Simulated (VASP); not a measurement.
**Mg16O15 (a cell with a defect): single point with PBEsol**

Mg16O15 (a cell with a defect):

```xyz
31
Lattice="-4.2544 4.2544 4.2544 4.2544 -4.2544 4.2544 4.2544 4.2544 -4.2544" Properties=species:S:1:pos:R:3 pbc="T T T"
Mg    0.0730    0.0418    0.0437
Mg    4.2548    2.1107   -2.1380
Mg    4.1577    0.0585    0.0604
Mg    4.2548   -2.1397    2.1123
Mg    2.1316    4.2944   -2.1636
Mg    2.1116    2.3443   -0.2136
Mg    2.1118   -0.2154    2.3462
Mg    2.1317   -2.1653    4.2961
Mg    0.0004    4.2728    0.0161
Mg    0.0731    2.0871    2.0890
Mg    0.0005    0.0143    4.2744
Mg    4.1577    2.0704    2.0723
Mg   -2.1282    4.2058    2.0888
Mg   -2.1282    2.0867    4.2074
Mg    2.1261    4.2963    2.1794
Mg    2.1262    2.1777    4.2984
O     2.1314    2.1169   -2.1692
O     2.1874    1.0648    1.0660
O     2.1314   -2.1710    2.1187
O     6.3847    0.0203    0.0222
O    -0.0518    2.1691   -0.0383
O    -0.0518   -0.0402    2.1710
O     4.3314    2.1850   -0.0542
O     4.3316   -0.0561    2.1869
O    -2.1241    2.1086    2.1106
O     2.1314    4.2999    0.0139
O     2.1314    0.0121    4.3018
O     0.0005    6.3888   -0.0029
O     0.0004    4.2490    2.1355
O     0.0004    2.1337    4.2508
O     0.0004   -0.0047    6.3906
```

```
Program             : VASP 6.6.1
Task                : single point
Functional          : PBEsol
Potentials or basis : VASP PAW PBE potentials, release 64 (Mg, O)
Cutoff              : 520 eV
k mesh              : 1 × 1 × 1, shifted
Occupations         : fermi-dirac, width 0.01 eV
Spin                : no spin polarisation
```

```yaml
Pressure: 0.9 GPa
Largest_force: 0.088 eV/Å
Band_gap_on_the_k_mesh: 0.97 eV
```

Forces in eV/Å, atoms in the order of the input:
```
Mg  -0.059  0.019  0.017
Mg   0.000  0.007  0.005
Mg   0.066  0.021  0.018
Mg   0.001  0.003  0.009
Mg  -0.004  0.006 -0.007
Mg   0.007  0.020 -0.019
Mg   0.007 -0.010  0.010
Mg  -0.006 -0.009  0.009
Mg   0.001 -0.009 -0.002
Mg  -0.059 -0.016 -0.018
Mg   0.000 -0.005 -0.006
Mg   0.067 -0.018 -0.020
Mg   0.000  0.001 -0.088
Mg   0.000 -0.085  0.002
Mg   0.000  0.088 -0.001
Mg   0.000 -0.002  0.086
O   -0.002  0.021 -0.015
O   -0.004 -0.011  0.012
O   -0.002 -0.014  0.020
O    0.006  0.008  0.006
O    0.001  0.014 -0.015
O    0.003 -0.015  0.014
O   -0.006 -0.001  0.001
O   -0.009  0.004 -0.002
O    0.006 -0.006 -0.008
O   -0.003  0.015 -0.021
O   -0.002 -0.021  0.014
O   -0.002 -0.013  0.006
O   -0.002  0.011 -0.007
O   -0.002 -0.008  0.011
O   -0.002  0.007 -0.011
```

Stress tensor (GPa, compression positive):
```
-1.35  0.00  0.00
 0.00  2.07 -2.82
 0.00 -2.82  2.07
```

Levels at points of the mesh, in eV from the valence-band top:
```
           k point  band 57  band 58  band 59  band 60  band 61  band 62  band 63  band 64  band 65  band 66
(0.25, 0.25, 0.25)    -3.83    -3.79    -3.58    -2.95     0.00     0.97     2.77     3.10     3.42     3.61
```

It took 2.2 min on 1 thread of Intel Xeon 8481C, with other jobs on the host, peak memory 0.39 GiB.

Caveat: the k points lie up to 1.04 Å⁻¹ apart, too coarse for converged energies, forces and pressures; the PAW data sets were made with another functional, which shifts forces and pressure a little.
